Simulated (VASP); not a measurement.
# PbC (F-43m) in VASP: relaxation of cell and atoms with PBE

Aim: the relaxation of cell and atoms of PbC with PBE.

Everything below comes from runs of VASP 6.6.1. Logs are shortened: lines on timing, memory, paths and dates and some standing lists are left out, and cuts for length are marked.

**1. The cell of the first run**

Symmetry: F-43m, No. 216, cubic system. Conventional cell: a = 6.159 Å, b = 6.159 Å, c = 6.159 Å, α = 90.00°, β = 90.00°, γ = 90.00°. Pb (site symmetry -43m) has 4 C at 2.67 Å within 3.5 Å. C (site symmetry -43m) has 4 Pb at 2.67 Å within 3.5 Å.

The cell was generated, and may not be a known phase.

**2. Relaxation of cell and atoms, PBE**

The input, INCAR:

```
ALGO = Normal
EDIFF = 1E-7
EDIFFG = -0.08
ENCUT = 600
GGA = PE
GGA_COMPAT = False
IBRION = 2
ISIF = 3
ISMEAR = 0
LASPH = True
LCHARG = False
LREAL = False
LWAVE = False
NELM = 120
NELMIN = 4
NSW = 36
PREC = Accurate
SIGMA = 0.2
```

The input, KPOINTS:

```
k-points
0
Gamma
  6 6 6
```

The input, POSCAR:

```
PbC
1.0
    0.0000000000      3.0794874500      3.0794874500
    3.0794874500      0.0000000000      3.0794874500
    3.0794874500      3.0794874500      0.0000000000
Pb C
1 1
Direct
    0.7500000000      0.7500000000      0.7500000000
    0.0000000000      0.0000000000      0.0000000000
```

Potentials or basis: VASP PAW PBE potentials, release 64 (Pb_d, C).

Command:

```bash
$ cat potpaw_PBE.64/Pb_d/POTCAR potpaw_PBE.64/C/POTCAR > POTCAR
$ mpirun -np 1 vasp_std > vasp.out
```

OUTCAR:

```text
EDIFF = 1E-7
   EDIFFG = -0.08
   ENCUT = 600
   GGA = PE
   IBRION = 2
   ISIF = 3
   ISMEAR = 0
   LASPH = True
   LREAL = False
   NELM = 120
   NELMIN = 4
   NSW = 36
   PREC = Accurate

 ion  position               nearest neighbor table
   1  0.750  0.750  0.750-   2 2.67   2 2.67   2 2.67   2 2.67
   2  0.000  0.000  0.000-   1 2.67   1 2.67   1 2.67   1 2.67

  LATTYP: Found a face centered cubic cell.
 ALAT       =     6.1589749000

  Lattice vectors:

 A1 = (   0.0000000000,   3.0794874500,   3.0794874500)
 A2 = (   3.0794874500,   0.0000000000,   3.0794874500)
 A3 = (   3.0794874500,   3.0794874500,   0.0000000000)

Analysis of symmetry for initial positions (statically):
=====================================================================
 Subroutine PRICEL returns:
 Original cell was already a primitive cell.

 Routine SETGRP: Setting up the symmetry group for a
 face centered cubic supercell.

 Subroutine GETGRP returns: Found 24 space group operations
 (whereof 24 operations were pure point group operations)
 out of a pool of 48 trial point group operations.

The static configuration has the point symmetry T_d .

Analysis of symmetry for dynamics (positions and initial velocities):
=====================================================================
 Subroutine PRICEL returns:
 Original cell was already a primitive cell.

 Routine SETGRP: Setting up the symmetry group for a
 face centered cubic supercell.

 Subroutine GETGRP returns: Found 24 space group operations
 (whereof 24 operations were pure point group operations)
 out of a pool of 48 trial point group operations.

The dynamic configuration has the point symmetry T_d .

 Subroutine INISYM returns: Found 24 space group operations
 (whereof 24 operations are pure point group operations),
 and found     1 'primitive' translations

----------------------------------------------------------------------------------------

                                     Primitive cell

  volume of cell :      58.4071

  direct lattice vectors                    reciprocal lattice vectors
     0.000000000  3.079487450  3.079487450    -0.162364682  0.162364682  0.162364682
     3.079487450  0.000000000  3.079487450     0.162364682 -0.162364682  0.162364682
     3.079487450  3.079487450  0.000000000     0.162364682  0.162364682 -0.162364682

  length of vectors
     4.355052917  4.355052917  4.355052917     0.281223878  0.281223878  0.281223878

  position of ions in fractional coordinates (direct lattice)
     0.750000000  0.750000000  0.750000000
     0.000000000  0.000000000  0.000000000

[... 32 lines left out ...]
            Coordinates               Weight
  0.000000  0.000000  0.000000      1.000000
  0.166667  0.000000  0.000000      8.000000
  0.333333  0.000000  0.000000      8.000000
  0.500000  0.000000  0.000000      4.000000
  0.166667  0.166667  0.000000      6.000000
  0.333333  0.166667  0.000000     24.000000
[... 8 lines left out ...]
 -0.333333  0.333333  0.166667     24.000000
 -0.333333  0.500000  0.166667     12.000000
   k-points           NKPTS =     16   k-points in BZ     NKDIM =     16   number of bands    NBANDS=     13
   number of dos      NEDOS =    301   number of ions     NIONS =      2
   total plane-waves  NPLWV =  46656
   dimension x,y,z NGX =    36 NGY =   36 NGZ =   36
   dimension x,y,z NGXF=    72 NGYF=   72 NGZF=   72
   ions per type =               1   1
   NGX,Y,Z   is equivalent  to a cutoff of  13.74, 13.74, 13.74 a.u.
   NGXF,Y,Z  is equivalent  to a cutoff of  27.48, 27.48, 27.48 a.u.
 SYSTEM =  unknown system
   PREC   = accura    normal or accurate (medium, high low for compatibility)
   ISTART =      0    job   : 0-new  1-cont  2-samecut
   ICHARG =      2    charge: 1-file 2-atom 10-const
   ISPIN  =      1    spin polarized calculation?
   LNONCOLLINEAR =      F non collinear calculations
   LSORBIT =      F    spin-orbit coupling
   LASPH  =      T    aspherical Exc in radial PAW
   ENCUT  =  600.0 eV  44.10 Ry    6.64 a.u.   8.70  8.70  8.70*2*pi/ulx,y,z
   NELM   =    120;   NELMIN=  4; NELMDL= -5     # of ELM steps
   EDIFF  = 0.1E-06   stopping-criterion for ELM
   LREAL  =      F    real-space projection
   EDIFFG = -.8E-01   stopping-criterion for IOM
   NSW    =     36    number of steps for IOM
   IBRION =      2    ionic relax: 0-MD 1-quasi-New 2-CG
   NFREE  =      1    steps in history (QN), initial steepest desc. (CG)
   ISIF   =      3    stress and relaxation
   ISYM   =      2    0-nonsym 1-usesym 2-fastsym
   POTIM  = 0.5000    time-step for ionic-motion
   TEBEG  =    0.0;   TEEND  =   0.0 temperature during run
   PSTRESS=    0.0 pullay stress
   NELECT =      18.0000    total number of electrons
   NUPDOWN=      -1.0000    fix difference up-down
   EMIN   =  10.00;   EMAX   =-10.00  energy-range for DOS
   EFERMI =   0.00;   METHOD = LEGACY
   ISMEAR =     0;   SIGMA  =   0.20  broadening in eV -4-tet -1-fermi 0-gaus
   EFERMI_NEDOS =   21; number of points for ismear=-14 and -15
   IALGO  =     38    algorithm
   IMIX   =      4    mixing-type and parameters
     AMIX     =   0.40;   BMIX     =  1.00
     AMIX_MAG =   1.60;   BMIX_MAG =  1.00
  volume/ion in A,a.u.               =      29.20       197.08
  Fermi-wavevector in a.u.,A,eV,Ry     =   1.105802  2.089662 16.637167  1.222797
  Thomas-Fermi vector in A             =   2.242294
   LORBIT       =      0    0 simple, 1 ext, 2 COOP (PROOUT), +10 PAW based schemes
   GGA     = PE    functional components
   LHFCALC =     F    Hartree Fock is set to
   AEXX    =    0.0000 exact exchange contribution
   IVDW    =     0    specifies the selected vdW correction
   LEPSILON=     F    determine dielectric tensor
   LRPA    =     F    only Hartree local field effects (RPA)
 conjugate gradient relaxation of ions
 non-spin polarized calculation
 Gauss-broadening in eV      SIGMA  =   0.20
  energy-cutoff  :      600.00
  volume of cell :       58.41
 maximum number of plane-waves:      1964
   NGX = 17   NGY = 17   NGZ = 17

--------------------------------------- Ionic step        1  -------------------------------------------

 number of electron      18.0000002 magnetization

 Free energy of the ion-electron system (eV)
  ---------------------------------------------------
  ext. energy  EPLUGINS =         0.00000000
  ---------------------------------------------------
  free energy    TOTEN  =        -8.67229557 eV

  energy without entropy =       -8.65390010  energy(sigma->0) =       -8.66309784

 E-fermi :   2.4062     XC(G=0):  -8.3356

 val. band max:        2.3024232912   @ k =  -0.1667   0.1667   0.0000
 cond. band min:       2.4105992021   @ k =   0.1667   0.0000   0.0000
 fundamental gap:      0.1081759109
 Fermi energy:         2.4062401686
[... 588 lines left out ...]
--------------------------------------- Ionic step        3  -------------------------------------------

 number of electron      18.0000000 magnetization

 Free energy of the ion-electron system (eV)
  ---------------------------------------------------
  ext. energy  EPLUGINS =         0.00000000
  ---------------------------------------------------
  free energy    TOTEN  =        -9.81130146 eV

  energy without entropy =       -9.80961888  energy(sigma->0) =       -9.81046017

 E-fermi :   6.6475     XC(G=0): -10.2558

 val. band max:        6.5864917756   @ k =   0.0000   0.0000   0.0000
 cond. band min:       7.0018206228   @ k =   0.5000   0.0000   0.0000
 fundamental gap:      0.4153288472
 Fermi energy:         6.6474715636
[... 283 lines left out ...]
  FREE ENERGIE OF THE ION-ELECTRON SYSTEM (eV)
  ---------------------------------------------------
  free  energy   TOTEN  =        -9.8113014594 eV

  energy  without entropy=       -9.8096188796  energy(sigma->0) =       -9.81046017

 reached required accuracy - stopping structural energy minimisation
```

OSZICAR:

```text
N       E                     dE             d eps       ncg     rms          rms(c)
DAV:   1     0.130905374073E+03    0.13091E+03   -0.94400E+03   416   0.155E+03
DAV:   2     0.291479110764E+01   -0.12799E+03   -0.12426E+03   426   0.338E+02
DAV:   3    -0.897861313871E+01   -0.11893E+02   -0.11316E+02   588   0.104E+02
[... 32 lines left out ...]
DAV:   7    -0.981130083575E+01    0.45788E-04   -0.70036E-05   436   0.786E-02    0.380E-03
DAV:   8    -0.981130078444E+01    0.51303E-07   -0.42724E-06   496   0.164E-02    0.180E-03
DAV:   9    -0.981130223774E+01   -0.14533E-05   -0.98347E-07   471   0.853E-03    0.901E-04
DAV:  10    -0.981130153662E+01    0.70112E-06   -0.21636E-07   425   0.312E-03    0.188E-04
DAV:  11    -0.981130145942E+01    0.77205E-07   -0.14147E-08   218   0.927E-04
   3 F= -.98113015E+01 E0= -.98104602E+01  d E =-.113901E+01
```

CONTCAR:

```text
PbC
   1.00000000000000
    -0.0000000000000000    2.6712081108325978    2.6712081108325978
     2.6712081108325978    0.0000000000000000    2.6712081108325978
     2.6712081108325978    2.6712081108325978   -0.0000000000000000
  Pb              C
     1     1
Direct
     0.7500000000000000    0.7500000000000000    0.7500000000000000
     0.0000000000000000    0.0000000000000000    0.0000000000000000

  0.00000000E+00  0.00000000E+00  0.00000000E+00
  0.00000000E+00  0.00000000E+00  0.00000000E+00
```

It took 46 s on 1 thread of Intel Xeon (Emerald Rapids), shared host; peak memory 0.22 GiB.

Results:

* Free energy: -9.8113 eV
* Relaxed volume: 19.06 Å³/atom
* Relaxed cell: a = 3.778 Å, b = 3.778 Å, c = 3.778 Å, α = 60.00°, β = 60.00°, γ = 60.00°
* Space group after relaxing (to 0.1 Å): F-43m (No. 216)
* Energy gained by relaxing: 569.5 meV/atom
* Ionic steps: 3
* Pressure after relaxing: 0.2 GPa
* Band gap on the k mesh: zero (filled and empty bands touch)

The path:
| step | energy change (eV) | largest force (eV/Å) | pressure (GPa) | volume (Å³) |
| --- | --- | --- | --- | --- |
| 1 | 0.0000 | 0.0000 | -11.93 | 58.41 |
| 2 | -1.0636 | 0.0000 | -6.01 | 41.89 |
| 3 | -1.1390 | 0.0000 | 0.22 | 38.12 |

Final structure:
```yaml
crystal:
  lattice:
    - [0.00000, 2.67121, 2.67121]
    - [2.67121, 0.00000, 2.67121]
    - [2.67121, 2.67121, 0.00000]
  atoms:
    - { symbol: Pb, position: [0.75000, 0.75000, 0.75000] }
    - { symbol: C, position: [0.00000, 0.00000, 0.00000] }
```

Caveat: the volume moved by over 15 % at a fixed basis, so the end points are rough; spin-orbit coupling is left out, which moves the levels of the heavy elements.

The gap in the log of VASP goes by the Fermi energy; the results here count the filled bands.